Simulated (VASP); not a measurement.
# Ru (Pm-3m) in VASP: a series of runs

Ru is run at these levels: PBE; tasks: electric field gradients.

Everything below comes from runs of VASP 6.6.1. Logs are shortened: lines on timing, memory, paths and dates and some standing lists are left out, and cuts for length are marked.

## (1) The cell of the first run

Symmetry: Pm-3m, No. 221, cubic system. Conventional cell: a = 2.532 Å, b = 2.532 Å, c = 2.532 Å, α = 90.00°, β = 90.00°, γ = 90.00°. Within 3.3 Å of Ru (site symmetry m-3m) lie 6 Ru at 2.53 Å.

## (2) Electric field gradients, PBE (volume scaled by 1.025)

The input, INCAR:

```
SYSTEM = Ru
ALGO     = Normal         ! electronic algorithm
EDIFF    = 1E-8           ! SCF threshold, eV
ENCUT    = 400            ! plane-wave cutoff, eV
GGA      = PE             ! functional
GGA_COMPAT= .FALSE.      
ISIF     = 2              ! what is computed and relaxed
ISMEAR   = -1             ! smearing method
LASPH    = .TRUE.         ! aspherical terms in the spheres
LCHARG   = .FALSE.        ! write CHGCAR
LEFG     = .TRUE.       
LREAL    = .FALSE.        ! projectors in reciprocal space
LWAVE    = .FALSE.        ! write WAVECAR
NBANDS   = 13             ! bands
NELM     = 120            ! most SCF steps
PREC     = Accurate       ! precision mode
SIGMA    = 0.08           ! smearing width, eV
```

The input, KPOINTS:

```
k-points
0
G
  13 13 13
  0 0 0
```

The input, POSCAR:

```
Ru
1.0
    2.5323016338      0.0000000000      0.0000000000
    0.0000000000      2.5323016338      0.0000000000
    0.0000000000      0.0000000000      2.5323016338
Ru
1
Direct
    0.0000000000      0.0000000000      0.0000000000
```

Potentials or basis: VASP PAW PBE potentials, release 64 (Ru_pv).

Started as:

```bash
$ cat potpaw_PBE.64/Ru_pv/POTCAR > POTCAR
$ mpirun -np 1 vasp_std > vasp.out
```

OUTCAR:

```text
SYSTEM = Ru
   EDIFF = 1E-8
   ENCUT = 400
   GGA = PE
   ISIF = 2
   ISMEAR = -1
   LASPH = .TRUE.
   LREAL = .FALSE.
   NELM = 120
   PREC = Accurate

 ion  position               nearest neighbor table
   1  0.000  0.000  0.000-

  LATTYP: Found a simple cubic cell.
 ALAT       =     2.5323016338

  Lattice vectors:

 A1 = (   2.5323016338,   0.0000000000,   0.0000000000)
 A2 = (   0.0000000000,   2.5323016338,   0.0000000000)
 A3 = (   0.0000000000,   0.0000000000,   2.5323016338)

Analysis of symmetry for initial positions (statically):
=====================================================================
 Subroutine PRICEL returns:
 Original cell was already a primitive cell.

 Routine SETGRP: Setting up the symmetry group for a
 simple cubic supercell.

 Subroutine GETGRP returns: Found 48 space group operations
 (whereof 48 operations were pure point group operations)
 out of a pool of 48 trial point group operations.

The static configuration has the point symmetry O_h .

Analysis of symmetry for dynamics (positions and initial velocities):
=====================================================================
 Subroutine PRICEL returns:
 Original cell was already a primitive cell.

 Routine SETGRP: Setting up the symmetry group for a
 simple cubic supercell.

 Subroutine GETGRP returns: Found 48 space group operations
 (whereof 48 operations were pure point group operations)
 out of a pool of 48 trial point group operations.

The dynamic configuration has the point symmetry O_h .

 Subroutine INISYM returns: Found 48 space group operations
 (whereof 48 operations are pure point group operations),
 and found     1 'primitive' translations

----------------------------------------------------------------------------------------

                                     Primitive cell

  volume of cell :      16.2385

  direct lattice vectors                    reciprocal lattice vectors
     2.532301634  0.000000000  0.000000000     0.394897664  0.000000000  0.000000000
     0.000000000  2.532301634  0.000000000     0.000000000  0.394897664  0.000000000
     0.000000000  0.000000000  2.532301634     0.000000000  0.000000000  0.394897664

  length of vectors
     2.532301634  2.532301634  2.532301634     0.394897664  0.394897664  0.394897664
[... 123 lines left out ...]
  free energy    TOTEN  =        -8.10641967 eV

  energy without entropy =       -8.07582431  energy(sigma->0) =       -8.09112199

 E-fermi :  10.0888     XC(G=0): -12.8752

 val. band max:       10.0715687471   @ k =   0.3077   0.3077   0.0769
 cond. band min:      10.1009307139   @ k =   0.3846   0.0769   0.0000
 fundamental gap:      0.0293619668
 Fermi energy:        10.0887728456

 k-point     1 :       0.0000    0.0000    0.0000
  band No.  band energies     occupation
      1     -32.2993      2.00000
      2     -32.2993      2.00000
      3     -32.2993      2.00000
      4       3.1162      2.00000
      5       4.9563      2.00000
      6       4.9563      2.00000
      7      11.6344      0.00000
      8      11.6344      0.00000
      9      11.6344      0.00000
     10      21.0691      0.00000
     11      26.5430      0.00000
     12      26.5430      0.00000
     13      26.5430      0.00000
[... 354 lines left out ...]
  band No.  band energies     occupation
      1     -33.0680      2.00000
      2     -32.8646      2.00000
      3     -32.1684      2.00000
      4       5.4218      2.00000
      5       6.1856      2.00000
      6       9.6592      1.99073
      7       9.7102      1.98254
      8      10.2250      0.30825
      9      12.2078      0.00000
     10      18.7933      0.00000
     11      21.0687      0.00000
     12      24.1783      0.00000
     13      28.0131      0.00000

 [... further k-points ...]

------------------------ aborting loop because EDIFF is reached ----------------------------------------

  FORCE on cell =-STRESS in cart. coord.  units (eV):
  Direction    XX          YY          ZZ          XY          YZ          ZX
  --------------------------------------------------------------------------------------
  -------------------------------------------------------------------------------------
  Total       -0.5955363     -0.5955363     -0.5955363     -0.0000000     -0.0000000      0.0000000
  in kB      -58.7587456    -58.7587456    -58.7587456     -0.0000000     -0.0000000      0.0000000
  external PRESSURE =     -58.7587456 kB  Pullay stress =       0.0000000 kB

 VOLUME and BASIS-vectors are now :
 -----------------------------------------------------------------------------
  energy-cutoff  :      400.00
  volume of cell :       16.24
      direct lattice vectors                 reciprocal lattice vectors
     2.532301634  0.000000000  0.000000000     0.394897664  0.000000000  0.000000000
     0.000000000  2.532301634  0.000000000     0.000000000  0.394897664  0.000000000
     0.000000000  0.000000000  2.532301634     0.000000000  0.000000000  0.394897664

 POSITION                                       TOTAL-FORCE (eV/Angst)
 -----------------------------------------------------------------------------------
      0.00000      0.00000      0.00000         0.000000      0.000000      0.000000
 -----------------------------------------------------------------------------------
    total drift:                                0.000000      0.000000      0.000000

  FREE ENERGIE OF THE ION-ELECTRON SYSTEM (eV)
  ---------------------------------------------------
  free  energy   TOTEN  =        -8.1064196685 eV

  energy  without entropy=       -8.0758243061  energy(sigma->0) =       -8.09112199

 Electric field gradients (V/A^2)
---------------------------------------------------------------------
 ion       V_xx      V_yy      V_zz      V_xy      V_xz      V_yz
---------------------------------------------------------------------
   1       0.000     0.000    -0.000    -0.000    -0.000    -0.000
---------------------------------------------------------------------

 Electric field gradients after diagonalization (V/A^2)
 (convention: |V_zz| > |V_xx| > |V_yy|)
----------------------------------------------------------------------
 ion       V_xx      V_yy      V_zz     asymmetry (V_yy - V_xx)/ V_zz
----------------------------------------------------------------------
   1       0.000     0.000    -0.000       0.094
----------------------------------------------------------------------

           NMR quadrupolar parameters

 Cq : quadrupolar parameter    Cq=e*Q*V_zz/h
 eta: asymmetry parameters     (V_yy - V_xx)/ V_zz
 Q  : nuclear electric quadrupole moment in mb (millibarn)
----------------------------------------------------------------------
 ion       Cq(MHz)       eta       Q (mb)
----------------------------------------------------------------------
   1      -0.000       0.094       1.000
----------------------------------------------------------------------
```

OSZICAR:

```text
N       E                     dE             d eps       ncg     rms          rms(c)
DAV:   1     0.921108787225E+02    0.92111E+02   -0.73461E+03  2213   0.907E+02
DAV:   2    -0.738876811230E+01   -0.99500E+02   -0.95559E+02  2489   0.285E+02
DAV:   3    -0.850022045647E+01   -0.11115E+01   -0.11079E+01  2409   0.336E+01
DAV:   4    -0.850390575208E+01   -0.36853E-02   -0.36852E-02  2424   0.209E+00
DAV:   5    -0.850393157151E+01   -0.25819E-04   -0.25819E-04  2469   0.158E-01    0.926E+00
DAV:   6    -0.812327165034E+01    0.38066E+00   -0.76658E-01  2209   0.104E+01    0.285E+00
DAV:   7    -0.810806840572E+01    0.15203E-01   -0.28901E-02  2369   0.183E+00    0.109E+00
DAV:   8    -0.810659926738E+01    0.14691E-02   -0.34691E-03  2244   0.720E-01    0.155E-01
DAV:   9    -0.810642378323E+01    0.17548E-03   -0.11672E-04  2349   0.139E-01    0.163E-02
DAV:  10    -0.810641947827E+01    0.43050E-05   -0.41052E-06  2434   0.237E-02    0.162E-03
DAV:  11    -0.810641969637E+01   -0.21810E-06   -0.19772E-07  2389   0.564E-03    0.501E-04
DAV:  12    -0.810641963972E+01    0.56648E-07   -0.78417E-09  1626   0.108E-03    0.666E-05
DAV:  13    -0.810641966565E+01   -0.25932E-07   -0.32420E-10  1127   0.219E-04    0.461E-05
DAV:  14    -0.810641966848E+01   -0.28306E-08   -0.37238E-11  1137   0.812E-05
   1 F= -.81064197E+01 E0= -.80911220E+01  d E =-.305954E-01
```

stdout:

```text
POSCAR found type information on POSCAR Ru
 POSCAR found :  1 types and       1 ions
 scaLAPACK will be used
 LDA part: xc-table for (Slater+PW92), standard interpolation
 POSCAR, INCAR and KPOINTS ok, starting setup
 FFT: planning ... GRIDC
 FFT: planning ... GRID_SOFT
 FFT: planning ... GRID
 WAVECAR not read
 entering main loop
ion   1
```

Run time: 5 s. Hardware: 1 thread of Intel Xeon 6975P-C (Granite Rapids), shared host; peak memory 0.12 GiB.

Results:

```
Free energy            : -8.1064 eV
Pressure               : -5.9 GPa
Band gap on the k mesh : zero (band 7 reaches 13.37 eV, above the bottom of band 8 at 9.20 eV)
```

Levels at points of the mesh, in eV from the Fermi level:
```csv
k point,band 3,band 4,band 5,band 6,band 7,band 8,band 9,band 10,band 11,band 12
"(0.00, 0.00, 0.00)",-42.39,-6.97,-5.13,-5.13,1.55,1.55,1.55,10.98,16.45,16.45
```

Caveat: without QUAD_EFG the Cq values of the log hold for a quadrupole moment of 1 mb, not for the nuclei.

## (3) Electric field gradients, PBE (volume scaled by 1.05)

The input, INCAR:

```
PREC = Accurate
ENCUT = 400
EDIFF = 1E-8
ISMEAR = -1
SIGMA = 0.08
LREAL = False
LASPH = True
NELM = 120
ALGO = Normal
ISIF = 2
LWAVE = False
LCHARG = False
GGA = PE
LEFG = True
NBANDS = 13
GGA_COMPAT = False
```

The input, KPOINTS:

```
regular mesh
0
Gamma
  13 13 13
```

The input, POSCAR:

```
Ru
1.0
    2.5527243032      0.0000000000      0.0000000000
    0.0000000000      2.5527243032      0.0000000000
    0.0000000000      0.0000000000      2.5527243032
Ru
1
Direct
    0.0000000000      0.0000000000      0.0000000000
```

Potentials or basis: VASP PAW PBE potentials, release 64 (Ru_pv).

Started as:

```bash
$ cat potpaw_PBE.64/Ru_pv/POTCAR > POTCAR
$ mpirun -np 1 vasp_std > vasp.out
```

OUTCAR:

```text
PREC = Accurate
   ENCUT = 400
   EDIFF = 1E-8
   ISMEAR = -1
   LREAL = False
   LASPH = True
   NELM = 120
   ISIF = 2
   GGA = PE

 ion  position               nearest neighbor table
   1  0.000  0.000  0.000-

  LATTYP: Found a simple cubic cell.
 ALAT       =     2.5527243032

  Lattice vectors:

 A1 = (   2.5527243032,   0.0000000000,   0.0000000000)
 A2 = (   0.0000000000,   2.5527243032,   0.0000000000)
 A3 = (   0.0000000000,   0.0000000000,   2.5527243032)

Analysis of symmetry for initial positions (statically):
=====================================================================
 Subroutine PRICEL returns:
 Original cell was already a primitive cell.

 Routine SETGRP: Setting up the symmetry group for a
 simple cubic supercell.

 Subroutine GETGRP returns: Found 48 space group operations
 (whereof 48 operations were pure point group operations)
 out of a pool of 48 trial point group operations.

The static configuration has the point symmetry O_h .

Analysis of symmetry for dynamics (positions and initial velocities):
=====================================================================
 Subroutine PRICEL returns:
 Original cell was already a primitive cell.

 Routine SETGRP: Setting up the symmetry group for a
 simple cubic supercell.

 Subroutine GETGRP returns: Found 48 space group operations
 (whereof 48 operations were pure point group operations)
 out of a pool of 48 trial point group operations.

The dynamic configuration has the point symmetry O_h .

 Subroutine INISYM returns: Found 48 space group operations
 (whereof 48 operations are pure point group operations),
 and found     1 'primitive' translations

----------------------------------------------------------------------------------------

                                     Primitive cell

  volume of cell :      16.6346

  direct lattice vectors                    reciprocal lattice vectors
     2.552724303  0.000000000  0.000000000     0.391738347  0.000000000  0.000000000
     0.000000000  2.552724303  0.000000000     0.000000000  0.391738347  0.000000000
     0.000000000  0.000000000  2.552724303     0.000000000  0.000000000  0.391738347

  length of vectors
     2.552724303  2.552724303  2.552724303     0.391738347  0.391738347  0.391738347

  position of ions in fractional coordinates (direct lattice)
     0.000000000  0.000000000  0.000000000

  ion indices of the primitive-cell ions
   primitive index   ion index
                 1           1

----------------------------------------------------------------------------------------

 KPOINTS: regular mesh

Automatic generation of k-mesh.
 Grid dimensions read from file:
 generate k-points for:   13   13   13
[... 72 lines left out ...]
   POTIM  = 0.5000    time-step for ionic-motion
   TEBEG  =    0.0;   TEEND  =   0.0 temperature during run
   PSTRESS=    0.0 pullay stress
   NELECT =      14.0000    total number of electrons
   NUPDOWN=      -1.0000    fix difference up-down
   EMIN   =  10.00;   EMAX   =-10.00  energy-range for DOS
   EFERMI =   0.00;   METHOD = LEGACY
   ISMEAR =    -1;   SIGMA  =   0.08  broadening in eV -4-tet -1-fermi 0-gaus
   EFERMI_NEDOS =   21; number of points for ismear=-14 and -15
   IALGO  =     38    algorithm
   IMIX   =      4    mixing-type and parameters
     AMIX     =   0.40;   BMIX     =  1.00
     AMIX_MAG =   1.60;   BMIX_MAG =  1.00
  volume/ion in A,a.u.               =      16.63       112.26
  Fermi-wavevector in a.u.,A,eV,Ry     =   1.545659  2.920871 32.505145  2.389061
  Thomas-Fermi vector in A             =   2.651006
   LORBIT       =      0    0 simple, 1 ext, 2 COOP (PROOUT), +10 PAW based schemes
   GGA     = PE    functional components
   LHFCALC =     F    Hartree Fock is set to
   AEXX    =    0.0000 exact exchange contribution
   IVDW    =     0    specifies the selected vdW correction
   LEPSILON=     F    determine dielectric tensor
   LRPA    =     F    only Hartree local field effects (RPA)
 non-spin polarized calculation
  energy-cutoff  :      400.00
  volume of cell :       16.63
 maximum number of plane-waves:       312
 NGX is ok and might be reduce to    18
   NGX =  9   NGY =  9   NGZ =  9

 number of electron      13.9999995 magnetization

 Free energy of the ion-electron system (eV)
  ---------------------------------------------------
  ext. energy  EPLUGINS =         0.00000000
  ---------------------------------------------------
  free energy    TOTEN  =        -8.08847115 eV

  energy without entropy =       -8.05640596  energy(sigma->0) =       -8.07243855

 E-fermi :   9.7137     XC(G=0): -12.7351

 val. band max:        9.6984586206   @ k =   0.3077   0.3077   0.0769
 cond. band min:       9.7324942205   @ k =   0.3846   0.0769   0.0000
 fundamental gap:      0.0340355999
 Fermi energy:         9.7137175691

 k-point     1 :       0.0000    0.0000    0.0000
  band No.  band energies     occupation
      1     -32.6602      2.00000
      2     -32.6602      2.00000
      3     -32.6602      2.00000
      4       2.8829      2.00000
      5       4.7501      2.00000
      6       4.7501      2.00000
      7      11.1994      0.00000
      8      11.1994      0.00000
      9      11.1994      0.00000
     10      20.7242      0.00000
     11      25.9865      0.00000
     12      25.9865      0.00000
     13      25.9865      0.00000
[... 354 lines left out ...]
  band No.  band energies     occupation
      1     -33.3738      2.00000
      2     -33.1849      2.00000
      3     -32.5395      2.00000
      4       5.2118      2.00000
      5       5.9265      2.00000
      6       9.2894      1.99010
      7       9.3510      1.97874
      8       9.8461      0.32097
      9      11.7844      0.00000
     10      18.2588      0.00000
     11      20.7235      0.00000
     12      23.5708      0.00000
     13      27.4170      0.00000

 [... further k-points ...]

------------------------ aborting loop because EDIFF is reached ----------------------------------------

  FORCE on cell =-STRESS in cart. coord.  units (eV):
  Direction    XX          YY          ZZ          XY          YZ          ZX
  --------------------------------------------------------------------------------------
  -------------------------------------------------------------------------------------
  Total       -1.0714561     -1.0714561     -1.0714561     -0.0000000     -0.0000000     -0.0000000
  in kB     -103.1984633   -103.1984633   -103.1984633     -0.0000000     -0.0000000     -0.0000000
  external PRESSURE =    -103.1984633 kB  Pullay stress =       0.0000000 kB

 VOLUME and BASIS-vectors are now :
 -----------------------------------------------------------------------------
  energy-cutoff  :      400.00
  volume of cell :       16.63
      direct lattice vectors                 reciprocal lattice vectors
     2.552724303  0.000000000  0.000000000     0.391738347  0.000000000  0.000000000
     0.000000000  2.552724303  0.000000000     0.000000000  0.391738347  0.000000000
     0.000000000  0.000000000  2.552724303     0.000000000  0.000000000  0.391738347

 POSITION                                       TOTAL-FORCE (eV/Angst)
 -----------------------------------------------------------------------------------
      0.00000      0.00000      0.00000         0.000000      0.000000      0.000000
 -----------------------------------------------------------------------------------
    total drift:                               -0.000000      0.000000      0.000000

  FREE ENERGIE OF THE ION-ELECTRON SYSTEM (eV)
  ---------------------------------------------------
  free  energy   TOTEN  =        -8.0884711466 eV

  energy  without entropy=       -8.0564059624  energy(sigma->0) =       -8.07243855

 Electric field gradients (V/A^2)
---------------------------------------------------------------------
 ion       V_xx      V_yy      V_zz      V_xy      V_xz      V_yz
---------------------------------------------------------------------
   1      -0.000     0.000    -0.000     0.000     0.000     0.000
---------------------------------------------------------------------

 Electric field gradients after diagonalization (V/A^2)
 (convention: |V_zz| > |V_xx| > |V_yy|)
----------------------------------------------------------------------
 ion       V_xx      V_yy      V_zz     asymmetry (V_yy - V_xx)/ V_zz
----------------------------------------------------------------------
   1       0.000    -0.000    -0.000       0.818
----------------------------------------------------------------------

           NMR quadrupolar parameters

 Cq : quadrupolar parameter    Cq=e*Q*V_zz/h
 eta: asymmetry parameters     (V_yy - V_xx)/ V_zz
 Q  : nuclear electric quadrupole moment in mb (millibarn)
----------------------------------------------------------------------
 ion       Cq(MHz)       eta       Q (mb)
----------------------------------------------------------------------
   1      -0.000       0.818       1.000
----------------------------------------------------------------------
```

stdout:

```text
POSCAR found type information on POSCAR Ru
 POSCAR found :  1 types and       1 ions
 scaLAPACK will be used
 LDA part: xc-table for (Slater+PW92), standard interpolation
 POSCAR, INCAR and KPOINTS ok, starting setup
 FFT: planning ... GRIDC
 FFT: planning ... GRID_SOFT
 FFT: planning ... GRID
 WAVECAR not read
 entering main loop
ion   1
```

Run time: 4.8 s. Hardware: 1 thread of Intel Xeon 6975P-C (Granite Rapids), shared host; peak memory 0.12 GiB.

Results:

| Item | Value |
| --- | --- |
| Free energy | -8.0885 eV |
| Pressure | -10.3 GPa |
| Band gap on the k mesh | zero (band 7 reaches 12.87 eV, above the bottom of band 8 at 8.86 eV) |

Caveat: without QUAD_EFG the Cq values of the log hold for a quadrupole moment of 1 mb, not for the nuclei.
